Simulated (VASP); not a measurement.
# Ga2SbP (P-4m2) in VASP: notebook

Ga2SbP is run at these levels: PBE; tasks: single point.

Program: VASP 6.6.1. These are calculated values, not measurements. Logs are shortened: lines on timing, memory, paths and dates and some standing lists are left out, and cuts for length are marked.

## Step 1: The cell of the first run

It takes space group P-4m2 (No. 115, tetragonal). Conventional cell: a = 4.100 Å, b = 4.100 Å, c = 11.558 Å, α = 90.00°, β = 90.00°, γ = 90.00°. P (site symmetry 2mm) has 4 Ga at 2.42 Å within 3.2 Å. Ga (site symmetry -4m2) has 4 P at 2.42 Å within 3.2 Å. Within 3.2 Å of Ga (site symmetry 2mm) lie 2 P at 2.42 Å and 2 Sb at 2.60 Å. Ga (site symmetry -4m2) has 4 Sb at 2.60 Å within 3.4 Å. Sb (site symmetry 2mm) has 4 Ga at 2.60 Å within 3.4 Å.

## Step 2: Single point, PBE

Input file INCAR:

```
ALGO = Normal
EDIFF = 1E-7
ENCUT = 520
GGA = PE
ISIF = 2
ISMEAR = -1
LASPH = T
LCHARG = F
LREAL = F
LWAVE = F
NBANDS = 46
NELM = 60
PREC = Accurate
SIGMA = 0.02
```

Input file KPOINTS:

```
k-points
0
Gamma
  6 6 2
```

Input file POSCAR:

```
Ga2SbP
1.0
    4.1004999376      0.0000000000      0.0000000000
    0.0000000000      4.1004999376      0.0000000000
    0.0000000000      0.0000000000     11.5583976816
P Ga Sb
2 4 2
Direct
    0.5000000000      0.0000000000      0.1114562508
    0.0000000000      0.5000000000      0.8885437492
    0.5000000000      0.5000000000      0.0000000000
    0.0000000000      0.0000000000      0.7766587209
    0.5000000000      0.5000000000      0.5000000000
    0.0000000000      0.0000000000      0.2233412791
    0.5000000000      0.0000000000      0.6378707674
    0.0000000000      0.5000000000      0.3621292326
```

Potentials or basis: VASP PAW PBE potentials, release 64 (P, Ga_d, Sb).

Launch:

```
cat potpaw_PBE.64/P/POTCAR potpaw_PBE.64/Ga_d/POTCAR potpaw_PBE.64/Sb/POTCAR > POTCAR
mpirun -np 1 vasp_std > vasp.out
```

OUTCAR:

```text
EDIFF = 1E-7
   ENCUT = 520
   GGA = PE
   ISIF = 2
   ISMEAR = -1
   LASPH = T
   LREAL = F
   NELM = 60
   PREC = Accurate

 ion  position               nearest neighbor table
   1  0.500  0.000  0.111-   3 2.42   3 2.42   6 2.42   6 2.42
   2  0.000  0.500  0.889-   3 2.42   3 2.42   4 2.42   4 2.42
   3  0.500  0.500  0.000-   1 2.42   2 2.42   1 2.42   2 2.42
   4  0.000  0.000  0.777-   2 2.42   2 2.42   7 2.60   7 2.60
   5  0.500  0.500  0.500-   7 2.60   8 2.60   7 2.60   8 2.60
   6  0.000  0.000  0.223-   1 2.42   1 2.42   8 2.60   8 2.60
   7  0.500  0.000  0.638-   5 2.60   5 2.60   4 2.60   4 2.60
   8  0.000  0.500  0.362-   5 2.60   5 2.60   6 2.60   6 2.60

  LATTYP: Found a simple tetragonal cell.
 ALAT       =     4.1004999376
 C/A-ratio  =     2.8187776753

  Lattice vectors:

 A1 = (   4.1004999376,   0.0000000000,   0.0000000000)
 A2 = (   0.0000000000,   4.1004999376,   0.0000000000)
 A3 = (   0.0000000000,   0.0000000000,  11.5583976816)

Analysis of symmetry for initial positions (statically):
=====================================================================
 Subroutine PRICEL returns:
 Original cell was already a primitive cell.

 Routine SETGRP: Setting up the symmetry group for a
 simple tetragonal supercell.

 Subroutine GETGRP returns: Found  8 space group operations
 (whereof  8 operations were pure point group operations)
 out of a pool of 16 trial point group operations.

The static configuration has the point symmetry D_2d.

Analysis of symmetry for dynamics (positions and initial velocities):
=====================================================================
 Subroutine PRICEL returns:
 Original cell was already a primitive cell.

 Routine SETGRP: Setting up the symmetry group for a
 simple tetragonal supercell.

 Subroutine GETGRP returns: Found  8 space group operations
 (whereof  8 operations were pure point group operations)
 out of a pool of 16 trial point group operations.

The dynamic configuration has the point symmetry D_2d.

 Subroutine INISYM returns: Found  8 space group operations
 (whereof  8 operations are pure point group operations),
 and found     1 'primitive' translations

----------------------------------------------------------------------------------------

                                     Primitive cell

  volume of cell :     194.3441

  direct lattice vectors                    reciprocal lattice vectors
     4.100499938  0.000000000  0.000000000     0.243872702  0.000000000  0.000000000
     0.000000000  4.100499938  0.000000000     0.000000000  0.243872702  0.000000000
     0.000000000  0.000000000 11.558397682     0.000000000  0.000000000  0.086517182

  length of vectors
     4.100499938  4.100499938 11.558397682     0.243872702  0.243872702  0.086517182

  position of ions in fractional coordinates (direct lattice)
     0.500000000  0.000000000  0.111456251
     0.000000000  0.500000000  0.888543749
     0.500000000  0.500000000  0.000000000
     0.000000000  0.000000000  0.776658721
     0.500000000  0.500000000  0.500000000
     0.000000000  0.000000000  0.223341279
     0.500000000  0.000000000  0.637870767
     0.000000000  0.500000000  0.362129233

  ion indices of the primitive-cell ions
   primitive index   ion index
                 1           1
                 2           2
                 3           3
                 4           4
                 5           5
                 6           6
                 7           7
                 8           8

----------------------------------------------------------------------------------------

 KPOINTS: k-points

Automatic generation of k-mesh.
 Grid dimensions read from file:
 generate k-points for:    6    6    2

 Generating k-lattice:

  Cartesian coordinates                     Fractional coordinates (reciprocal lattice)
     0.040645450  0.000000000  0.000000000     0.166666667  0.000000000  0.000000000
     0.000000000  0.040645450  0.000000000     0.000000000  0.166666667  0.000000000
     0.000000000  0.000000000  0.043258591     0.000000000  0.000000000  0.500000000

  Length of vectors
     0.040645450  0.040645450  0.043258591

  Shift w.r.t. Gamma in fractional coordinates (k-lattice)
     0.000000000  0.000000000  0.000000000

 Subroutine IBZKPT returns following result:
 ===========================================

 Found     20 irreducible k-points:

 Following reciprocal coordinates:
            Coordinates               Weight
  0.000000  0.000000  0.000000      1.000000
  0.166667  0.000000  0.000000      4.000000
  0.333333  0.000000  0.000000      4.000000
  0.500000  0.000000  0.000000      2.000000
  0.166667  0.166667  0.000000      4.000000
  0.333333  0.166667  0.000000      8.000000
[... 12 lines left out ...]
  0.500000  0.333333  0.500000      4.000000
  0.500000  0.500000  0.500000      1.000000
   k-points           NKPTS =     20   k-points in BZ     NKDIM =     20   number of bands    NBANDS=     46
   number of dos      NEDOS =    301   number of ions     NIONS =      8
   total plane-waves  NPLWV =  81000
   dimension x,y,z NGX =    30 NGY =   30 NGZ =   90
   dimension x,y,z NGXF=    60 NGYF=   60 NGZF=  180
   ions per type =               2   4   2
   NGX,Y,Z   is equivalent  to a cutoff of  12.16, 12.16, 12.94 a.u.
   NGXF,Y,Z  is equivalent  to a cutoff of  24.33, 24.33, 25.89 a.u.
 SYSTEM =  unknown system
   PREC   = accura    normal or accurate (medium, high low for compatibility)
   ISTART =      0    job   : 0-new  1-cont  2-samecut
   ICHARG =      2    charge: 1-file 2-atom 10-const
   ISPIN  =      1    spin polarized calculation?
   LNONCOLLINEAR =      F non collinear calculations
   LSORBIT =      F    spin-orbit coupling
   LASPH  =      T    aspherical Exc in radial PAW
   ENCUT  =  520.0 eV  38.22 Ry    6.18 a.u.   7.62  7.62 21.49*2*pi/ulx,y,z
   NELM   =     60;   NELMIN=  2; NELMDL= -5     # of ELM steps
   EDIFF  = 0.1E-06   stopping-criterion for ELM
   LREAL  =      F    real-space projection
   EDIFFG = 0.1E-05   stopping-criterion for IOM
   NSW    =      0    number of steps for IOM
   IBRION =     -1    ionic relax: 0-MD 1-quasi-New 2-CG
   NFREE  =      0    steps in history (QN), initial steepest desc. (CG)
   ISIF   =      2    stress and relaxation
   ISYM   =      2    0-nonsym 1-usesym 2-fastsym
   POTIM  = 0.5000    time-step for ionic-motion
   TEBEG  =    0.0;   TEEND  =   0.0 temperature during run
   PSTRESS=    0.0 pullay stress
   NELECT =      72.0000    total number of electrons
   NUPDOWN=      -1.0000    fix difference up-down
   EMIN   =  10.00;   EMAX   =-10.00  energy-range for DOS
   EFERMI =   0.00;   METHOD = LEGACY
   ISMEAR =    -1;   SIGMA  =   0.02  broadening in eV -4-tet -1-fermi 0-gaus
   EFERMI_NEDOS =   21; number of points for ismear=-14 and -15
   IALGO  =     38    algorithm
   IMIX   =      4    mixing-type and parameters
     AMIX     =   0.40;   BMIX     =  1.00
     AMIX_MAG =   1.60;   BMIX_MAG =  1.00
  volume/ion in A,a.u.               =      24.29       163.94
  Fermi-wavevector in a.u.,A,eV,Ry     =   1.175787  2.221915 18.809709  1.382475
  Thomas-Fermi vector in A             =   2.312162
   LORBIT       =      0    0 simple, 1 ext, 2 COOP (PROOUT), +10 PAW based schemes
   GGA     = PE    functional components
   LHFCALC =     F    Hartree Fock is set to
   AEXX    =    0.0000 exact exchange contribution
   IVDW    =     0    specifies the selected vdW correction
   LEPSILON=     F    determine dielectric tensor
   LRPA    =     F    only Hartree local field effects (RPA)
 non-spin polarized calculation
  energy-cutoff  :      520.00
  volume of cell :      194.34
 maximum number of plane-waves:      5262
   NGX = 15   NGY = 15   NGZ = 43

 number of electron      72.0000055 magnetization

 Free energy of the ion-electron system (eV)
  ---------------------------------------------------
  ext. energy  EPLUGINS =         0.00000000
  ---------------------------------------------------
  free energy    TOTEN  =       -32.38628556 eV

  energy without entropy =      -32.38627796  energy(sigma->0) =      -32.38628176

 E-fermi :   5.2111     XC(G=0):  -9.4448

 val. band max:        5.0537707207   @ k =   0.0000   0.0000   0.0000
 cond. band min:       5.3537211814   @ k =   0.0000   0.0000   0.0000
 fundamental gap:      0.2999504608
 Fermi energy:         5.2110569529

 k-point     1 :       0.0000    0.0000    0.0000
  band No.  band energies     occupation
      1     -10.1815      2.00000
      2     -10.1219      2.00000
      3     -10.1219      2.00000
      4     -10.0909      2.00000
      5     -10.0732      2.00000
      6     -10.0571      2.00000
[... 38 lines left out ...]
     45       8.1580      0.00000
     46       8.5469      0.00000

 k-point     2 :       0.1667    0.0000    0.0000
  band No.  band energies     occupation
      1     -10.1780      2.00000
      2     -10.1322      2.00000
      3     -10.1212      2.00000
      4     -10.0869      2.00000
      5     -10.0661      2.00000
      6     -10.0540      2.00000
[... 38 lines left out ...]
     45       8.7204      0.00000
     46       9.2081      0.00000

 k-point     3 :       0.3333    0.0000    0.0000
  band No.  band energies     occupation
      1     -10.1754      2.00000
      2     -10.1460      2.00000
      3     -10.1199      2.00000
      4     -10.0804      2.00000
      5     -10.0625      2.00000
      6     -10.0453      2.00000
[... 822 lines left out ...]
     45      10.7659      0.00000
     46      10.8885      0.00000

 k-point    20 :       0.5000    0.5000    0.5000
  band No.  band energies     occupation
      1     -10.1864      2.00000
      2     -10.1864      2.00000
      3     -10.0782      2.00000
      4     -10.0727      2.00000
      5     -10.0681      2.00000
      6     -10.0681      2.00000
[... 38 lines left out ...]
     45      11.8753      0.00000
     46      12.1219      0.00000

------------------------ aborting loop because EDIFF is reached ----------------------------------------

  FORCE on cell =-STRESS in cart. coord.  units (eV):
  Direction    XX          YY          ZZ          XY          YZ          ZX
  --------------------------------------------------------------------------------------
  -------------------------------------------------------------------------------------
  Total        2.6367315      2.6367315      2.6554447      0.0000000      0.0000000      0.0000000
  in kB       21.7372816     21.7372816     21.8915543      0.0000000      0.0000000      0.0000000
  external PRESSURE =      21.7887058 kB  Pullay stress =       0.0000000 kB

 VOLUME and BASIS-vectors are now :
 -----------------------------------------------------------------------------
  energy-cutoff  :      520.00
  volume of cell :      194.34
      direct lattice vectors                 reciprocal lattice vectors
     4.100499938  0.000000000  0.000000000     0.243872702  0.000000000  0.000000000
     0.000000000  4.100499938  0.000000000     0.000000000  0.243872702  0.000000000
     0.000000000  0.000000000 11.558397682     0.000000000  0.000000000  0.086517182

 POSITION                                       TOTAL-FORCE (eV/Angst)
 -----------------------------------------------------------------------------------
      2.05025      0.00000      1.28826        -0.000000      0.000000      0.001973
      0.00000      2.05025     10.27014         0.000000      0.000000     -0.001973
      2.05025      2.05025      0.00000        -0.000000      0.000000      0.000000
      0.00000      0.00000      8.97693         0.000000      0.000000      0.065922
      2.05025      2.05025      5.77920        -0.000000     -0.000000      0.000000
      0.00000      0.00000      2.58147        -0.000000      0.000000     -0.065922
      2.05025      0.00000      7.37276        -0.000000      0.000000      0.006056
      0.00000      2.05025      4.18563         0.000000     -0.000000     -0.006056
 -----------------------------------------------------------------------------------
    total drift:                                0.000000      0.000000      0.000000

  FREE ENERGIE OF THE ION-ELECTRON SYSTEM (eV)
  ---------------------------------------------------
  free  energy   TOTEN  =       -32.3862855560 eV

  energy  without entropy=      -32.3862779596  energy(sigma->0) =      -32.38628176
```

It took 80 s on 1 thread of AMD EPYC 9R45 (Zen 5), shared host; peak memory 0.32 GiB.

What came out:

| Property | Result |
| --- | --- |
| Free energy | -32.3863 eV |
| Pressure | 2.2 GPa |
| Largest force | 0.066 eV/Å |
| Band gap on the k mesh | 0.30 eV |

Forces in eV/Å, atoms in the order of the input:
```
P    0.000  0.000  0.002
P    0.000  0.000 -0.002
Ga   0.000  0.000  0.000
Ga   0.000  0.000  0.066
Ga   0.000  0.000  0.000
Ga   0.000  0.000 -0.066
Sb   0.000  0.000  0.006
Sb   0.000  0.000 -0.006
```

Caveat: semilocal functionals underestimate gaps, and a narrow one can read as zero; spin-orbit coupling is left out, which moves the levels of the heavy elements. A k mesh can miss the band edges.

## Step 3: Single point, PBE

This run uses another cell than the first one, of 25.11 Å³/atom.

Input file INCAR:

```
PREC = Accurate
ENCUT = 520
EDIFF = 1E-7
ISMEAR = -1
SIGMA = 0.02
LREAL = False
LASPH = True
NELM = 60
ALGO = Normal
ISIF = 2
LWAVE = False
LCHARG = True
GGA = PE
LELF = True
LVHAR = True
NBANDS = 46
```

Input file KPOINTS:

```
Automatic mesh
0
Gamma
  6 6 2
```

Input file POSCAR:

```
Ga2SbP
1.0
    4.1457590578      0.0000000000      0.0000000000
    0.0000000000      4.1457590578      0.0000000000
    0.0000000000      0.0000000000     11.6889684849
P Ga Sb
2 4 2
Direct
    0.5000000000      0.0000000000      0.1112837638
    0.0000000000      0.5000000000      0.8887162362
    0.5000000000      0.5000000000      0.0000000000
    0.0000000000      0.0000000000      0.7769822750
    0.5000000000      0.5000000000      0.5000000000
    0.0000000000      0.0000000000      0.2230177250
    0.5000000000      0.0000000000      0.6380749760
    0.0000000000      0.5000000000      0.3619250240
```

Potentials or basis: VASP PAW PBE potentials, release 64 (P, Ga_d, Sb).

Launch:

```
cat potpaw_PBE.64/P/POTCAR potpaw_PBE.64/Ga_d/POTCAR potpaw_PBE.64/Sb/POTCAR > POTCAR
mpirun -np 1 vasp_std > vasp.out
```

It took 1.8 min on 1 thread of AMD EPYC 9R45 (Zen 5), shared host; peak memory 0.35 GiB.

The run converged. Its results:

```
Free energy            : -32.4320 eV
Pressure               : 0.1 GPa
Largest force          : 0.006 eV/Å
Band gap on the k mesh : 0.12 eV
```

Forces on the atoms (eV/Å):
```
P    0.000  0.000 -0.001
P    0.000  0.000  0.001
Ga   0.000  0.000  0.000
Ga   0.000  0.000  0.006
Ga   0.000  0.000  0.000
Ga   0.000  0.000 -0.006
Sb   0.000  0.000  0.001
Sb   0.000  0.000 -0.001
```

Levels at points of the mesh, in eV from the valence-band top:
| k point | band 33 | band 34 | band 35 | band 36 | band 37 | band 38 | band 39 | band 40 |
| --- | --- | --- | --- | --- | --- | --- | --- | --- |
| (0.00, 0.00, 0.00) | -1.47 | -0.32 | 0.00 | 0.00 | 0.12 | 0.71 | 1.08 | 1.50 |
| (0.50, 0.00, 0.00) | -1.34 | -1.33 | -0.62 | -0.61 | 0.45 | 0.49 | 2.22 | 2.27 |
| (0.50, 0.50, 0.00) | -2.71 | -2.70 | -2.66 | -2.66 | 1.11 | 1.13 | 1.26 | 1.26 |
| (0.00, 0.00, 0.50) | -1.09 | -1.09 | -0.32 | -0.32 | 0.63 | 1.01 | 1.34 | 1.88 |
| (0.50, 0.00, 0.50) | -2.14 | -2.11 | -0.62 | -0.61 | 1.13 | 1.22 | 1.86 | 2.01 |
| (0.50, 0.50, 0.50) | -3.07 | -3.01 | -2.84 | -2.84 | 1.94 | 1.97 | 2.06 | 2.06 |

Caveat: semilocal functionals underestimate gaps, and a narrow one can read as zero; spin-orbit coupling is left out, which moves the levels of the heavy elements.
